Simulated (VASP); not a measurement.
# BeH2 (Cmcm) in VASP: further runs

The runs below take BeH2 through single point, relaxation of cell and atoms, with PBE.

All numbers are computed with VASP 6.6.1; they aren't measurements. Logs are shortened: lines on timing, memory, paths and dates and some standing lists are left out, and cuts for length are marked.

### 1 The cell of the first run

The structure is orthorhombic, space group Cmcm (No. 63). The conventional cell has a = 6.462 Å, b = 14.034 Å, c = 4.590 Å, α = 90.00°, β = 90.00°, γ = 90.00°. Be (site symmetry m) has 4 H at 1.41 to 1.42 Å within 1.9 Å. Be (site symmetry m2m) has 4 H at 1.41 Å within 1.9 Å. Within 1.9 Å of H (site symmetry m2m) lie 2 Be at 1.42 Å. Within 1.9 Å of H (site symmetry -1) lie 2 Be at 1.41 Å. H (site symmetry m) has 2 Be at 1.41 Å within 1.9 Å. Within 1.9 Å of H (site symmetry 2/m) lie 2 Be at 1.41 Å.

### 2 Single point, PBE

INCAR reads:

```
ALGO = Normal ; EDIFF = 1E-6
ENCUT = 520 ; GGA = PE
ISIF = 2 ; ISMEAR = 0
LASPH = True ; LCHARG = True
LELF = True ; LREAL = Auto
LVHAR = True ; LWAVE = False
NBANDS = 27 ; NELM = 100
PREC = Accurate ; SIGMA = 0.02
```

KPOINTS reads:

```
k-points
0
Gamma
  4 4 6
```

POSCAR reads:

```
BeH2
1.0
    3.2310240199     -7.0168830823      0.0000000000
    3.2310240199      7.0168830823      0.0000000000
    0.0000000000      0.0000000000      4.5896855025
Be H
6 12
Direct
    0.0088062134      0.4001213898      0.7500000000
    0.4001213898      0.0088062134      0.2500000000
    0.5998786102      0.9911937866      0.7500000000
    0.9911937866      0.5998786102      0.2500000000
    0.4414460317      0.5585539683      0.7500000000
    0.5585539683      0.4414460317      0.2500000000
    0.8409858109      0.1590141891      0.7500000000
    0.0000000000      0.5000000000      0.5000000000
    0.0000000000      0.5000000000      0.0000000000
    0.2016655454      0.4161629775      0.7500000000
    0.5000000000      0.0000000000      0.0000000000
    0.5000000000      0.0000000000      0.5000000000
    0.1590141891      0.8409858109      0.2500000000
    0.4161629775      0.2016655454      0.2500000000
    0.5838370225      0.7983344546      0.7500000000
    0.7983344546      0.5838370225      0.2500000000
    0.5000000000      0.5000000000      0.5000000000
    0.5000000000      0.5000000000      0.0000000000
```

Potentials or basis: VASP PAW PBE potentials, release 64 (Be, H).

Started as:

```sh
cat potpaw_PBE.64/Be/POTCAR potpaw_PBE.64/H/POTCAR > POTCAR
mpirun -np 1 vasp_std > vasp.out
```

OUTCAR:

```text
EDIFF = 1E-6
   ENCUT = 520
   GGA = PE
   ISIF = 2
   ISMEAR = 0
   LASPH = True
   LREAL = Auto
   NELM = 100
   PREC = Accurate

 ion  position               nearest neighbor table
   1  0.009  0.400  0.750-   8 1.41   9 1.41  10 1.41   7 1.42
   2  0.400  0.009  0.250-  11 1.41  12 1.41  14 1.41  13 1.42
   3  0.600  0.991  0.750-  11 1.41  12 1.41  15 1.41   7 1.42
   4  0.991  0.600  0.250-   8 1.41   9 1.41  16 1.41  13 1.42
   5  0.441  0.559  0.750-  15 1.41  10 1.41  17 1.41  18 1.41
   6  0.559  0.441  0.250-  16 1.41  14 1.41  17 1.41  18 1.41
   7  0.841  0.159  0.750-   1 1.42   3 1.42
   8  0.000  0.500  0.500-   1 1.41   4 1.41
   9  0.000  0.500  0.000-   1 1.41   4 1.41
  10  0.202  0.416  0.750-   5 1.41   1 1.41
  11  0.500  0.000  0.000-   2 1.41   3 1.41
  12  0.500  0.000  0.500-   2 1.41   3 1.41
  13  0.159  0.841  0.250-   2 1.42   4 1.42
  14  0.416  0.202  0.250-   6 1.41   2 1.41
  15  0.584  0.798  0.750-   5 1.41   3 1.41
  16  0.798  0.584  0.250-   6 1.41   4 1.41
  17  0.500  0.500  0.500-   5 1.41   6 1.41
  18  0.500  0.500  0.000-   5 1.41   6 1.41

  LATTYP: Found a base centered orthorhombic cell.
 ALAT       =     6.4620480398
 B/A-ratio  =     2.1717211135
 C/A-ratio  =     0.7102524578

  Lattice vectors:

 A1 = (   3.2310240199,  -7.0168830823,   0.0000000000)
 A2 = (   3.2310240199,   7.0168830823,   0.0000000000)
 A3 = (   0.0000000000,   0.0000000000,   4.5896855025)

Analysis of symmetry for initial positions (statically):
=====================================================================
 Subroutine PRICEL returns:
 Original cell was already a primitive cell.

 Routine SETGRP: Setting up the symmetry group for a
 base centered orthorhombic supercell.

 Subroutine GETGRP returns: Found  8 space group operations
 (whereof  4 operations were pure point group operations)
 out of a pool of  8 trial point group operations.

The static configuration has the point symmetry C_2h.
 The point group associated with its full space group is D_2h.

Analysis of symmetry for dynamics (positions and initial velocities):
=====================================================================
 Subroutine PRICEL returns:
 Original cell was already a primitive cell.

 Routine SETGRP: Setting up the symmetry group for a
 base centered orthorhombic supercell.

 Subroutine GETGRP returns: Found  8 space group operations
 (whereof  4 operations were pure point group operations)
 out of a pool of  8 trial point group operations.

The dynamic configuration has the point symmetry C_2h.
 The point group associated with its full space group is D_2h.

 Subroutine INISYM returns: Found  8 space group operations
 (whereof  4 operations are pure point group operations),
 and found     1 'primitive' translations

----------------------------------------------------------------------------------------

                                     Primitive cell

  volume of cell :     208.1121

  direct lattice vectors                    reciprocal lattice vectors
     3.231024020 -7.016883082  0.000000000     0.154749701 -0.071256710  0.000000000
     3.231024020  7.016883082  0.000000000     0.154749701  0.071256710  0.000000000
     0.000000000  0.000000000  4.589685503     0.000000000  0.000000000  0.217879852

  length of vectors
     7.725034913  7.725034913  4.589685503     0.170367217  0.170367217  0.217879852

  position of ions in fractional coordinates (direct lattice)
     0.008806213  0.400121390  0.750000000
     0.400121390  0.008806213  0.250000000
     0.599878610  0.991193787  0.750000000
     0.991193787  0.599878610  0.250000000
     0.441446032  0.558553968  0.750000000
     0.558553968  0.441446032  0.250000000
[... 10 lines left out ...]
     0.500000000  0.500000000  0.500000000
     0.500000000  0.500000000  0.000000000

  ion indices of the primitive-cell ions
   primitive index   ion index
                 1           1
                 2           2
                 3           3
                 4           4
                 5           5
                 6           6
[... 10 lines left out ...]
                17          17
                18          18

----------------------------------------------------------------------------------------

 KPOINTS: k-points

Automatic generation of k-mesh.
 Grid dimensions read from file:
 generate k-points for:    4    4    6

 Generating k-lattice:

  Cartesian coordinates                     Fractional coordinates (reciprocal lattice)
     0.038687425 -0.017814177  0.000000000     0.250000000  0.000000000  0.000000000
     0.038687425  0.017814177  0.000000000     0.000000000  0.250000000  0.000000000
     0.000000000  0.000000000  0.036313309     0.000000000  0.000000000  0.166666667

  Length of vectors
     0.042591804  0.042591804  0.036313309

  Shift w.r.t. Gamma in fractional coordinates (k-lattice)
     0.000000000  0.000000000  0.000000000

 Subroutine IBZKPT returns following result:
 ===========================================

 Found     28 irreducible k-points:

 Following reciprocal coordinates:
            Coordinates               Weight
  0.000000  0.000000  0.000000      1.000000
  0.250000  0.000000  0.000000      4.000000
  0.500000  0.000000  0.000000      2.000000
  0.250000  0.250000  0.000000      2.000000
  0.500000  0.250000  0.000000      4.000000
 -0.250000  0.250000  0.000000      2.000000
[... 16 lines left out ...]
  0.250000  0.000000  0.500000      4.000000
  0.500000  0.000000  0.500000      2.000000
 [... further k-points ...]
   k-points           NKPTS =     28   k-points in BZ     NKDIM =     28   number of bands    NBANDS=     27
   number of dos      NEDOS =    301   number of ions     NIONS =     18
   total plane-waves  NPLWV = 129600
   dimension x,y,z NGX =    60 NGY =   60 NGZ =   36
   dimension x,y,z NGXF=   120 NGYF=  120 NGZF=   72
   ions per type =               6  12
   NGX,Y,Z   is equivalent  to a cutoff of  12.91, 12.91, 13.04 a.u.
   NGXF,Y,Z  is equivalent  to a cutoff of  25.82, 25.82, 26.08 a.u.
 SYSTEM =  unknown system
   PREC   = accura    normal or accurate (medium, high low for compatibility)
   ISTART =      0    job   : 0-new  1-cont  2-samecut
   ICHARG =      2    charge: 1-file 2-atom 10-const
   ISPIN  =      1    spin polarized calculation?
   LNONCOLLINEAR =      F non collinear calculations
   LSORBIT =      F    spin-orbit coupling
   LASPH  =      T    aspherical Exc in radial PAW
   ENCUT  =  520.0 eV  38.22 Ry    6.18 a.u.  14.36 14.36  8.53*2*pi/ulx,y,z
   NELM   =    100;   NELMIN=  2; NELMDL= -5     # of ELM steps
   EDIFF  = 0.1E-05   stopping-criterion for ELM
   LREAL  =      T    real-space projection
   EDIFFG = 0.1E-04   stopping-criterion for IOM
   NSW    =      0    number of steps for IOM
   IBRION =     -1    ionic relax: 0-MD 1-quasi-New 2-CG
   NFREE  =      0    steps in history (QN), initial steepest desc. (CG)
   ISIF   =      2    stress and relaxation
   ISYM   =      2    0-nonsym 1-usesym 2-fastsym
   POTIM  = 0.5000    time-step for ionic-motion
   TEBEG  =    0.0;   TEEND  =   0.0 temperature during run
   PSTRESS=    0.0 pullay stress
   NELECT =      24.0000    total number of electrons
   NUPDOWN=      -1.0000    fix difference up-down
   EMIN   =  10.00;   EMAX   =-10.00  energy-range for DOS
   EFERMI =   0.00;   METHOD = LEGACY
   ISMEAR =     0;   SIGMA  =   0.02  broadening in eV -4-tet -1-fermi 0-gaus
   EFERMI_NEDOS =   21; number of points for ismear=-14 and -15
   IALGO  =     38    algorithm
   IMIX   =      4    mixing-type and parameters
     AMIX     =   0.40;   BMIX     =  1.00
     AMIX_MAG =   1.60;   BMIX_MAG =  1.00
  volume/ion in A,a.u.               =      11.56        78.02
  Fermi-wavevector in a.u.,A,eV,Ry     =   0.796855  1.505838  8.639405  0.634978
  Thomas-Fermi vector in A             =   1.903459
   LORBIT       =      0    0 simple, 1 ext, 2 COOP (PROOUT), +10 PAW based schemes
   GGA     = PE    functional components
   LHFCALC =     F    Hartree Fock is set to
   AEXX    =    0.0000 exact exchange contribution
   IVDW    =     0    specifies the selected vdW correction
   LEPSILON=     F    determine dielectric tensor
   LRPA    =     F    only Hartree local field effects (RPA)
 non-spin polarized calculation
 Gauss-broadening in eV      SIGMA  =   0.02
  energy-cutoff  :      520.00
  volume of cell :      208.11
 maximum number of plane-waves:      5646
 NGX is ok and might be reduce to    60
   NGX = 29   NGY = 29   NGZ = 17

 number of electron      24.0000003 magnetization

 Free energy of the ion-electron system (eV)
  ---------------------------------------------------
  ext. energy  EPLUGINS =         0.00000000
  ---------------------------------------------------
  free energy    TOTEN  =       -63.37903934 eV

  energy without entropy =      -63.37903934  energy(sigma->0) =      -63.37903934

 E-fermi :  -4.0809     XC(G=0):  -6.3398

 val. band max:       -4.1723760474   @ k =   0.0000   0.0000   0.0000
 cond. band min:       1.8979628066   @ k =   0.5000   0.5000   0.0000
 fundamental gap:      6.0703388540
 Fermi energy:        -4.0808552588

 k-point     1 :       0.0000    0.0000    0.0000
  band No.  band energies     occupation
      1      -9.3349      2.00000
      2      -7.6623      2.00000
      3      -7.4013      2.00000
      4      -7.3892      2.00000
      5      -5.8167      2.00000
      6      -5.6988      2.00000
[... 16 lines left out ...]
     23       5.6493      0.00000
     24       5.8429      0.00000

 k-point     2 :       0.2500    0.0000    0.0000
  band No.  band energies     occupation
      1      -9.1654      2.00000
      2      -7.9470      2.00000
      3      -7.8386      2.00000
      4      -7.0379      2.00000
      5      -5.9494      2.00000
      6      -5.3300      2.00000
[... 16 lines left out ...]
     23       4.9219      0.00000
     24       6.2073      0.00000
[... 565 lines left out ...]
     23       6.0767      0.00000
     24       6.0767      0.00000

 k-point    24 :       0.5000    0.0000    0.5000
  band No.  band energies     occupation
      1      -7.7983      2.00000
      2      -7.7983      2.00000
      3      -7.7374      2.00000
      4      -7.7374      2.00000
      5      -6.2354      2.00000
      6      -6.2354      2.00000
[... 16 lines left out ...]
     23       5.9727      0.00000
     24       5.9727      0.00000

 [... further k-points ...]

 [bands above 24 left out]

------------------------ aborting loop because EDIFF is reached ----------------------------------------

  FORCE on cell =-STRESS in cart. coord.  units (eV):
  Direction    XX          YY          ZZ          XY          YZ          ZX
  --------------------------------------------------------------------------------------
  -------------------------------------------------------------------------------------
  Total       -0.0463811     -0.0065111     -0.0207136      0.0000000      0.0000000      0.0000000
  in kB       -0.3570711     -0.0501262     -0.1594662      0.0000000      0.0000000      0.0000000
  external PRESSURE =      -0.1888878 kB  Pullay stress =       0.0000000 kB

 VOLUME and BASIS-vectors are now :
 -----------------------------------------------------------------------------
  energy-cutoff  :      520.00
  volume of cell :      208.11
      direct lattice vectors                 reciprocal lattice vectors
     3.231024020 -7.016883082  0.000000000     0.154749701 -0.071256710  0.000000000
     3.231024020  7.016883082  0.000000000     0.154749701  0.071256710  0.000000000
     0.000000000  0.000000000  4.589685503     0.000000000  0.000000000  0.217879852

 POSITION                                       TOTAL-FORCE (eV/Angst)
 -----------------------------------------------------------------------------------
      1.32125      2.74581      3.44226        -0.004532     -0.000640      0.000000
      1.32125     -2.74581      1.14742        -0.004532      0.000640      0.000000
      5.14079      2.74581      3.44226         0.004532     -0.000640      0.000000
      5.14079     -2.74581      1.14742         0.004532      0.000640      0.000000
      3.23102      0.82173      3.44226         0.000000      0.001031      0.000000
      3.23102     -0.82173      1.14742         0.000000     -0.001031      0.000000
[... 10 lines left out ...]
      3.23102      0.00000      2.29484         0.000000     -0.000000      0.000000
      3.23102      0.00000      0.00000         0.000000     -0.000000      0.000000
 -----------------------------------------------------------------------------------
    total drift:                               -0.000000      0.000000     -0.000000

  FREE ENERGIE OF THE ION-ELECTRON SYSTEM (eV)
  ---------------------------------------------------
  free  energy   TOTEN  =       -63.3790393397 eV

  energy  without entropy=      -63.3790393397  energy(sigma->0) =      -63.37903934
```

Run time: 2.6 min. Hardware: 1 thread of AMD EPYC 9R45 (Zen 5), shared host; peak memory 0.35 GiB.

What came out:

```
Free energy            : -63.3790 eV
Pressure               : 0.0 GPa
Largest force          : 0.005 eV/Å
Band gap on the k mesh : 6.07 eV, indirect (least direct gap 6.19 eV)
```

Forces on the atoms (eV/Å):
```
Be  -0.005 -0.001  0.000
Be  -0.005  0.001  0.000
Be   0.005 -0.001  0.000
Be   0.005  0.001  0.000
Be   0.000  0.001  0.000
Be   0.000 -0.001  0.000
H    0.000 -0.002  0.000
H    0.000  0.000  0.000
H    0.000  0.000  0.000
H    0.001 -0.001  0.000
H    0.000  0.000  0.000
H    0.000  0.000  0.000
H    0.000  0.002  0.000
H    0.001  0.001  0.000
H   -0.001 -0.001  0.000
H   -0.001  0.001  0.000
H    0.000  0.000  0.000
H    0.000  0.000  0.000
```

A k mesh can miss the band edges. As with any semilocal functional, this PBE gap is likely too small.

### 3 Relaxation of cell and atoms, PBE

INCAR reads:

```
SYSTEM = BeH2
  ALGO = Normal
  EDIFF = 1E-6
  EDIFFG = -0.01
  ENCUT = 600
  GGA = PE
  IBRION = 2
  ISIF = 3
  ISMEAR = 0
  LASPH = .True.
  LCHARG = .False.
  LREAL = Auto
  LWAVE = .False.
  NELM = 100
  NSW = 100
  PREC = Accurate
  SIGMA = 0.02
```

KPOINTS reads:

```
k-points
0
Gamma
  4 4 6
  0 0 0
```

POSCAR reads:

```
BeH2
1.0
    3.2306867224     -7.0105882978      0.0000000000
    3.2306867224      7.0105882978      0.0000000000
    0.0000000000      0.0000000000      4.5874576731
Be H
6 12
Direct
    0.0088285230      0.3999828419      0.7500000000
    0.3999828419      0.0088285230      0.2500000000
    0.6000171581      0.9911714770      0.7500000000
    0.9911714770      0.6000171581      0.2500000000
    0.4414320768      0.5585679232      0.7500000000
    0.5585679232      0.4414320768      0.2500000000
    0.8412179580      0.1587820420      0.7500000000
    0.0000000000      0.5000000000      0.5000000000
    0.0000000000      0.5000000000      0.0000000000
    0.2015554122      0.4156492563      0.7500000000
    0.5000000000      0.0000000000      0.0000000000
    0.5000000000      0.0000000000      0.5000000000
    0.1587820420      0.8412179580      0.2500000000
    0.4156492563      0.2015554122      0.2500000000
    0.5843507437      0.7984445878      0.7500000000
    0.7984445878      0.5843507437      0.2500000000
    0.5000000000      0.5000000000      0.5000000000
    0.5000000000      0.5000000000      0.0000000000
```

Potentials or basis: VASP PAW PBE potentials, release 64 (Be, H).

Started as:

```sh
cat potpaw_PBE.64/Be/POTCAR potpaw_PBE.64/H/POTCAR > POTCAR
mpirun -np 1 vasp_std > vasp.out
```

Wall time 2.8 min (1 thread of AMD EPYC 9R45 (Zen 5), shared host); peak memory 0.4 GiB.

The run converged. Its results:

| Item | Value |
| --- | --- |
| Free energy | -63.3852 eV |
| Pressure after relaxing | 0.1 GPa |
| Largest force after relaxing | 0.007 eV/Å |
| Band gap on the k mesh | 6.06 eV, indirect (least direct gap 6.18 eV) |

Forces on the atoms (eV/Å):
```
Be  -0.007  0.000  0.000
Be  -0.007  0.000  0.000
Be   0.007  0.000  0.000
Be   0.007  0.000  0.000
Be   0.000  0.001  0.000
Be   0.000 -0.001  0.000
H    0.000  0.002  0.000
H    0.000  0.000  0.000
H    0.000  0.000  0.000
H    0.006  0.002  0.000
H    0.000  0.000  0.000
H    0.000  0.000  0.000
H    0.000 -0.002  0.000
H    0.006 -0.002  0.000
H   -0.006  0.002  0.000
H   -0.006 -0.002  0.000
H    0.000  0.000  0.000
H    0.000  0.000  0.000
```

Final structure:
```cif
data_structure
_symmetry_space_group_name_H-M 'P 1'
_symmetry_Int_Tables_number 1
_cell_length_a 7.7192
_cell_length_b 7.7192
_cell_length_c 4.5875
_cell_angle_alpha 90.000
_cell_angle_beta 90.000
_cell_angle_gamma 130.517
_cell_volume 207.80
loop_
_atom_site_label
_atom_site_type_symbol
_atom_site_fract_x
_atom_site_fract_y
_atom_site_fract_z
_atom_site_occupancy
Be1 Be 0.00883 0.39998 0.75000 1
Be2 Be 0.39998 0.00883 0.25000 1
Be3 Be 0.60002 0.99117 0.75000 1
Be4 Be 0.99117 0.60002 0.25000 1
Be5 Be 0.44143 0.55857 0.75000 1
Be6 Be 0.55857 0.44143 0.25000 1
H1 H 0.84122 0.15878 0.75000 1
H2 H 0.00000 0.50000 0.50000 1
H3 H 0.00000 0.50000 0.00000 1
H4 H 0.20156 0.41565 0.75000 1
H5 H 0.50000 0.00000 0.00000 1
H6 H 0.50000 0.00000 0.50000 1
H7 H 0.15878 0.84122 0.25000 1
H8 H 0.41565 0.20156 0.25000 1
H9 H 0.58435 0.79844 0.75000 1
H10 H 0.79844 0.58435 0.25000 1
H11 H 0.50000 0.50000 0.50000 1
H12 H 0.50000 0.50000 0.00000 1
```

Levels at points of the mesh, in eV from the valence-band top:
```tsv
k point	band 8	band 9	band 10	band 11	band 12	band 13	band 14	band 15	band 16	band 17
(0.00, 0.00, 0.00)	-0.78	-0.45	-0.19	-0.15	0.00	6.18	6.59	7.04	7.35	7.55
(0.50, 0.00, 0.00)	-0.51	-0.43	-0.25	-0.21	-0.20	6.55	6.84	6.88	7.13	7.56
(0.50, 0.50, 0.00)	-0.77	-0.66	-0.49	-0.30	-0.15	6.06	7.29	7.48	7.53	8.15
(0.00, 0.00, 0.50)	-1.14	-0.70	-0.70	-0.50	-0.50	6.86	6.86	7.94	7.94	8.55
(0.50, 0.00, 0.50)	-1.08	-0.43	-0.43	-0.24	-0.24	6.76	6.76	7.42	7.42	7.70
(0.50, 0.50, 0.50)	-1.04	-0.66	-0.66	-0.36	-0.36	6.68	6.68	7.44	7.44	7.65
```

Caveat: the relaxation stopped at its first step, so nothing moved. A k mesh can miss the band edges.
